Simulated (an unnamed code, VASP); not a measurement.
**Two plane-wave programs on Ti4C5**

Contents of POSCAR:

```
Ti4C5
1.0
    3.0603581490      0.0000000000      0.0000000000
   -1.5301790745      2.6503479017      0.0000000000
    0.0000000000      0.0000000000     27.7457018777
C Ti
5 4
Direct
    0.3333333333      0.6666666667      0.3063537566
    0.0000000000      0.0000000000      0.3964135423
    0.6666666667      0.3333333333      0.4864946017
    0.3333333333      0.6666666667      0.5792580209
    0.6666666667      0.8333333334      0.6866385774
    0.6666666667      0.3333333333      0.3513836495
    0.3333333333      0.6666666667      0.4414434351
    0.0000000000      0.0000000000      0.5295768640
    0.6666666667      0.3333333333      0.6163519840
```

File INCAR.step1:

```
SYSTEM = Ti4C5
PREC = Accurate ; ENCUT = 520
ISMEAR = 0 ; SIGMA = 0.1
LREAL = .False. ; LASPH = .True.
NELM = 100 ; LDIPOL = .True.
IDIPOL = 3 ; DIPOL = 0.5 0.5 0.488
NBANDS = 44 ; GGA = PE
ALGO = Normal ; EDIFF = 1E-4
LWAVE = .True. ; LCHARG = .False.
```

File INCAR.step2:

```
SYSTEM = Ti4C5
PREC = Accurate ; ENCUT = 520
EDIFF = 1E-6 ; ISMEAR = 0
SIGMA = 0.1 ; LREAL = .False.
LASPH = .True. ; NELM = 100
ALGO = Normal ; ISIF = 2
LWAVE = .False. ; LCHARG = .False.
LDIPOL = .True. ; IDIPOL = 3
DIPOL = 0.5 0.5 0.488 ; METAGGA = R2SCAN
LMIXTAU = .True. ; NBANDS = 44
ISTART = 1
```

KPOINTS

```
Automatic mesh
0
Gamma
  12 12 1
  0 0 0
```

Input for the unnamed code:

```yaml
crystal:
  lattice:
    - [3.060358149, 0.0, 0.0]
    - [-1.5301790745, 2.6503479017, 0.0]
    - [0.0, 0.0, 27.7457018777]
  atoms:
    - { symbol: C, position: [0.3333333333, 0.6666666667, 0.3063537566] }
    - { symbol: Ti, position: [0.6666666667, 0.3333333333, 0.3513836495] }
    - { symbol: C, position: [0.0, 0.0, 0.3964135423] }
    - { symbol: Ti, position: [0.3333333333, 0.6666666667, 0.4414434351] }
    - { symbol: C, position: [0.6666666667, 0.3333333333, 0.4864946017] }
    - { symbol: Ti, position: [0.0, 0.0, 0.529576864] }
    - { symbol: C, position: [0.3333333333, 0.6666666667, 0.5792580209] }
    - { symbol: Ti, position: [0.6666666667, 0.3333333333, 0.616351984] }
    - { symbol: C, position: [0.6666666667, 0.8333333334, 0.6866385774] }
basis:
  ecutwfc: 500
kpoints:
  mp_grid: { grid: [12, 12, 1] }
hamiltonian:
  xc: r2scan
scf:
  occupations: { method: gaussian, width: 0.1 }
output:
  forces: true
  stress: true
  eigenvalues: true
  write_density: true
  write_potential: true
  elf: true
  volumetric_format: npy
efield:
  axis: 3
  dipole_correction: true
  ramp_width: 0.04
```

Alike in both runs: task single point; functional r2SCAN; k mesh 12 × 12 × 1; occupations gaussian, width 0.1 eV; no spin polarisation.

```csv
,VASP,unnamed code
version,VASP 6.6.1,unnamed code
potentials or method,"VASP PAW PBE potentials, release 64 (C, Ti_sv)","scalar-relativistic, plane waves, PAW"
plane-wave cutoff (eV),520,500
valence electrons in the cell,68,68
```

```csv
,VASP,unnamed code,unnamed code less VASP
gap on the k mesh at the Fermi level (eV),none,none,-
rms of the force components (eV/Å),0.849,0.835,-0.0144
```

VASP's potentials were made for PBE, not for r2SCAN. A gap of «none» marks a metal or a gap that the smearing closes. The functional is the same, so the differences come from potentials, cutoffs and numerics. The unnamed code's warnings: xc potential rough in thin density.

Run times:

|  | unnamed code | VASP |
| --- | --- | --- |
| wall time | 55 s | not given |
| run on | 2 threads | 1 core |
| processor | Arm Neoverse V2 | Intel Xeon 6975P-C (Granite Rapids) |
| launch command | `dft run input.yaml --threads 2 --pin off --max-ram 5120MiB --backend cpu --events-out ev --progress --plain --runs-dir out` | `mpirun -np 1 vasp_std > vasp.out` |

Each time is that of a single run on a host shared with other jobs, which can slow it. A time includes anything else that the run computed. The unnamed code was a development build.
